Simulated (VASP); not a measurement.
Input of a VASP 6.6.1 run:

File INCAR:

```
PREC = Accurate ; ENCUT = 420
EDIFF = 1E-6 ; ISMEAR = -1
SIGMA = 0.1 ; LREAL = False
LASPH = True ; NELM = 120
ALGO = Normal ; ISIF = 2
LWAVE = False ; LCHARG = True
GGA = PE ; LELF = True
LVHAR = True ; NBANDS = 45
GGA_COMPAT = False
```

The input KPOINTS:

```
regular mesh
0
Gamma
  3 3 3
```

File POSCAR:

```
SrB2Ir2
1.0
    5.8515230000      0.6959720000     -0.5377820000
   -0.0917250000      4.8115060000     -1.4977710000
   -0.4073800000      3.6512040000      4.5703880000
Sr B Ir
2 4 4
Direct
    0.9374434800      0.8531633395      0.2720842383
    0.4063524497      0.0422820991      0.0525710148
    0.2761361549      0.4736387419      0.6361469586
    0.7198487195      0.4260935570      0.2458218552
    0.7994341241      0.6192320960      0.9389859587
    0.4305425961      0.4477149622      0.3905794311
    0.1692401038      0.0869949037      0.5844929851
    0.5443822923      0.7564518382      0.5876723429
    0.1714258467      0.6075991096      0.9529217346
    0.7165193423      0.1863422496      0.6600794555
```

Potentials or basis: VASP PAW PBE potentials, release 64 (Sr_sv, B, Ir).

Command:

```bash
$ cat potpaw_PBE.64/Sr_sv/POTCAR potpaw_PBE.64/B/POTCAR potpaw_PBE.64/Ir/POTCAR > POTCAR
$ mpirun -np 1 vasp_std > vasp.out
```

**Question.** Estimate the band gap on the k mesh.

**Answer.** Zero (bands 34 and 35 overlap by 0.01 eV).

**Question.** What does it give for the largest force?

**Answer.** 3.296 eV/Å.

**Question.** Predict the pressure.

**Answer.** -6.1 GPa.

Stress tensor (GPa, compression positive):
```
-3.06 -1.72  2.31
-1.72 -5.42 -1.67
 2.31 -1.67 -9.84
```

Caveat: the k points lie up to 0.45 Å⁻¹ apart; spin-orbit coupling is left out, which moves the levels of the heavy elements.

Cost: the PBE single point behind this (10 atoms in its input) took 89 s of wall time on one MPI rank of Intel Xeon 8481C. The host was shared, so the time is rough.
